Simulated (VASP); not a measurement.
Set up this calculation in VASP 6.6.1, as the native input.

```yaml
Task: relaxation of the atoms
Functional: PBEsol
Potentials_or_basis: VASP PAW PBE potentials, release 64 (Ga_d, Sb)
Cutoff: 520 eV
k_mesh: 7 × 5 × 1
Occupations: gaussian, width 0.1 eV
Spin: no spin polarisation
Dipole_correction: yes
Atoms_held_fixed_from_0: "[0, 1, 4, 5]"
Further_INCAR_settings: ALGO = Normal; EDIFF = 1e-07; IBRION = 2; EDIFFG = -0.03; NSW = 90
```

The structure of GaSb lies in POSCAR:

```
GaSb
1.0
    4.3212908977      0.0000000000      0.0000000000
    0.0000000000      6.1112281945      0.0000000000
    0.0000000000      0.0000000000     23.4819363465
Ga Sb
4 4
Selective dynamics
Direct
    0.5000000000      0.5000000000      0.3619803697  F F F
    0.0000000000      0.0000000000      0.4539934566  F F F
    0.5000000000      0.5000000000      0.5460065434  T T T
    0.0000000000      0.0000000000      0.6380196303  T T T
    0.0000000000      0.2500000000      0.3619803697  F F F
    0.5000000000      0.7500000000      0.4539934566  F F F
    0.0000000000      0.2500000000      0.5460065434  T T T
    0.5000000000      0.7500000000      0.6380196303  T T T
```

These files were run (other wordings do the same):

INCAR

```
ALGO     = Normal         # electronic algorithm
DIPOL    = 0.5 0.5 0.500
EDIFF    = 1E-7           # SCF threshold, eV
EDIFFG   = -0.03          # ionic threshold
ENCUT    = 520            # plane-wave cutoff, eV
GGA      = PS             # functional
IBRION   = 2              # ionic algorithm
IDIPOL   = 3            
ISIF     = 2              # what is computed and relaxed
ISMEAR   = 0              # smearing method
KPAR     = 4            
LASPH    = True           # aspherical terms in the spheres
LCHARG   = False          # write CHGCAR
LDIPOL   = True         
LREAL    = False          # projectors in reciprocal space
LWAVE    = False          # write WAVECAR
NELM     = 80             # most SCF steps
NSW      = 90             # ionic steps
PREC     = Accurate       # precision mode
SIGMA    = 0.1            # smearing width, eV
```

KPOINTS

```
k-points
0
Gamma
  7 5 1
```

Potentials or basis: VASP PAW PBE potentials, release 64 (Ga_d, Sb).

Run with:

```console
$ cat potpaw_PBE.64/Ga_d/POTCAR potpaw_PBE.64/Sb/POTCAR > POTCAR
$ mpirun -np 4 vasp_std > vasp.out
```

Results of the run:

* Energy gained by relaxing: 56.6 meV/atom
* Ionic steps: 20
* Band gap on the k mesh: 0.22 eV (least direct gap 0.51 eV)

Caveat: semilocal functionals underestimate gaps, and a narrow one can read as zero; spin-orbit coupling is left out, which moves the levels of the heavy elements.

Wall time 52 min on 4 MPI ranks on Intel(R) Xeon(R) Platinum 8488C (Sapphire Rapids) (shared host), peak memory 0.86 GiB a rank.
